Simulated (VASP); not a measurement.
**FeI3: single point with PBE**

Crystal: FeI3.

```
Fe I
1.0
     5.08099    0.00000    0.00000
     0.00000    5.08099    0.00000
     0.00000    0.00000    5.08099
Fe I
1 3
Direct
  0.00000 0.00000 0.00000
  0.00000 0.50000 0.50000
  0.50000 0.00000 0.50000
  0.50000 0.50000 0.00000
```

| Quantity | Value |
| --- | --- |
| Program | VASP 6.6.1 |
| Task | single point |
| Functional | PBE |
| Potentials or basis | VASP PAW PBE potentials, release 64 (Fe, I) |
| Cutoff | 520 eV |
| k mesh | 10 × 10 × 10 |
| Occupations | gaussian, width 0.1 eV |
| Spin | collinear spin, ferromagnetic start |
| Starting moments | [3.87, 0.0, 0.0, 0.0] μB |
| Dipole correction | no |
| Further INCAR settings | ALGO = Normal; EDIFF = 1e-06; NBANDS = 26 |

| Quantity | Value |
| --- | --- |
| Pressure | -0.2 GPa |
| Net moment | 4.34 μB per cell |
| Site moments | Fe +3.41; I +0.18 μB |
| Valence electrons inside the program's atomic spheres | Fe 6.37; I 4.22 |

Levels at points of the mesh, in eV from the Fermi level:
Spin up:
```tsv
k point	band 15	band 16	band 17	band 18	band 19	band 20
(0.00, 0.00, 0.00)	-0.97	-0.08	-0.08	-0.08	5.10	5.10
(0.50, 0.00, 0.00)	-1.68	-0.34	-0.34	1.56	2.79	4.71
(0.50, 0.50, 0.00)	-1.85	0.15	0.17	0.93	3.05	5.15
(0.50, 0.50, 0.50)	0.15	0.15	0.21	0.21	6.54	6.54
```
Spin down:
| k point | band 8 | band 9 | band 10 | band 11 | band 12 | band 13 | band 14 | band 15 | band 16 | band 17 |
| --- | --- | --- | --- | --- | --- | --- | --- | --- | --- | --- |
| (0.00, 0.00, 0.00) | -1.30 | -1.30 | -0.16 | -0.09 | -0.09 | -0.09 | -0.09 | -0.09 | 0.12 | 0.12 |
| (0.50, 0.00, 0.00) | -2.29 | -2.17 | -1.90 | -0.47 | -0.47 | -0.07 | 0.03 | 0.40 | 0.48 | 0.48 |
| (0.50, 0.50, 0.00) | -2.32 | -2.32 | -2.08 | -0.27 | 0.00 | 0.02 | 0.33 | 0.35 | 0.35 | 0.69 |
| (0.50, 0.50, 0.50) | -0.46 | 0.00 | 0.00 | 0.00 | 0.06 | 0.06 | 0.33 | 0.33 | 0.33 | 0.40 |

Wall time 13 min on 1 thread of Intel Xeon 8481C (shared host), peak memory 0.48 GiB.

Caveat: spin-orbit coupling is left out, which moves the levels of the heavy elements; semilocal functionals often make such compounds metallic where correlation or magnetic order opens a gap, which also shifts bond lengths.
